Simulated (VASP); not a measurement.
Write the native input for VASP 6.6.1 that does the following.

* Task: single point
* Functional: PBE
* Dispersion: D3(BJ)
* Potentials or basis: VASP PAW PBE potentials, release 64 (S, Hf_pv, Pt)
* Cutoff: 400 eV
* k mesh: 12 × 12 × 1
* Occupations: gaussian, width 0.04 eV
* Spin: no spin polarisation
* Dipole correction: yes
* Further INCAR settings: ALGO = Normal; EDIFF = 1e-06; NBANDS = 31; NELMDL = -8

The structure of HfPtS4 (an interface model) lies in POSCAR:

```
HfPtS4
1.0
    3.5796550191      0.0000000000      0.0000000000
   -1.7898275096      3.1000721833      0.0000000000
    0.0000000000      0.0000000000     23.5400000000
S Hf Pt
4 1 1
Direct
    0.3333333333      0.6666666667      0.3224923264
    0.6666666667      0.3333333333      0.4474344267
    0.0000000000      0.0000000000      0.5722540248
    0.3333333333      0.6666666667      0.6756899811
    0.0000000000      0.0000000000      0.3850479796
    0.6666666667      0.3333333333      0.6238442180
```

These files were run (other wordings do the same):

INCAR

```
PREC = Accurate
ENCUT = 400
EDIFF = 1E-6
ISMEAR = 0
SIGMA = 0.04
LREAL = F
LASPH = T
NELM = 120
ALGO = Normal
ISIF = 2
LWAVE = F
LCHARG = F
LDIPOL = T
IDIPOL = 3
DIPOL = 0.5 0.5 0.504
GGA = PE
IVDW = 12
NBANDS = 31
GGA_COMPAT = F
NELMDL = -8
```

KPOINTS

```
regular mesh
0
Gamma
  12 12 1
```

Potentials or basis: VASP PAW PBE potentials, release 64 (S, Hf_pv, Pt).

Command:

```bash
$ cat potpaw_PBE.64/S/POTCAR potpaw_PBE.64/Hf_pv/POTCAR potpaw_PBE.64/Pt/POTCAR > POTCAR
$ mpirun -np 1 vasp_std > vasp.out
```

Results of the run:

* Largest force: 0.065 eV/Å
* Band gap on the k mesh: 0.97 eV (least direct gap 1.64 eV)
* Dispersion energy per atom: -0.305 eV

Caveat: spin-orbit coupling is left out, which moves the levels of the heavy elements.

Run time: 110 s on 1 thread of Intel Xeon 8481C, on a shared host, peak memory 0.35 GiB.
